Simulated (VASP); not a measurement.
Wanted: the native input for a VASP 6.6.1 run.

* Task: single point
* Functional: PBE
* Potentials or basis: VASP PAW PBE potentials, release 64 (Nb_sv)
* Cutoff: 520 eV
* k mesh: 15 × 15 × 15
* Occupations: fermi-dirac, width 0.1 eV
* Spin: no spin polarisation
* Dipole correction: no
* Further INCAR settings: ALGO = Normal; EDIFF = 1e-06; NBANDS = 20

The structure of Nb lies in POSCAR:

```
Nb
1.0
   -2.3988407158      2.3988407158      1.3339707291
    2.3988407158     -2.3988407158      1.3339707291
    2.3988407158      2.3988407158     -1.3339707291
Nb
2
Direct
   -0.3750000000     -0.1250000000     -0.2500000000
    0.3750000000      0.1250000000      0.2500000000
```

These files were run (other wordings do the same):

INCAR

```
SYSTEM = Nb
PREC     = Accurate       ! precision mode
ENCUT    = 520            ! plane-wave cutoff, eV
EDIFF    = 1E-6           ! SCF threshold, eV
ISMEAR   = -1             ! smearing method
SIGMA    = 0.1            ! smearing width, eV
LREAL    = .FALSE.        ! projectors in reciprocal space
LASPH    = .TRUE.         ! aspherical terms in the spheres
NELM     = 60             ! most SCF steps
ALGO     = Normal         ! electronic algorithm
ISIF     = 2              ! what is computed and relaxed
LWAVE    = .FALSE.        ! write WAVECAR
LCHARG   = .TRUE.         ! write CHGCAR
GGA      = PE             ! functional
LELF     = .TRUE.         ! ELF
LVHAR    = .TRUE.       
NBANDS   = 20             ! bands
```

KPOINTS

```
regular mesh
0
G
  15 15 15
  0 0 0
```

Potentials or basis: VASP PAW PBE potentials, release 64 (Nb_sv).

Run with:

```bash
$ cat potpaw_PBE.64/Nb_sv/POTCAR > POTCAR
$ mpirun -np 1 vasp_std > vasp.out
```

Results of the run:

| Property | Result |
| --- | --- |
| Pressure | 48.6 GPa |
| Band gap on the k mesh | zero (bands 13 and 14 overlap by 1.40 eV) |

Caveat: the cell stands under pressure.

Run time: 110 s on 1 thread of Intel(R) Xeon(R) Platinum 8488C (Sapphire Rapids), on a shared host, peak memory 0.26 GiB.
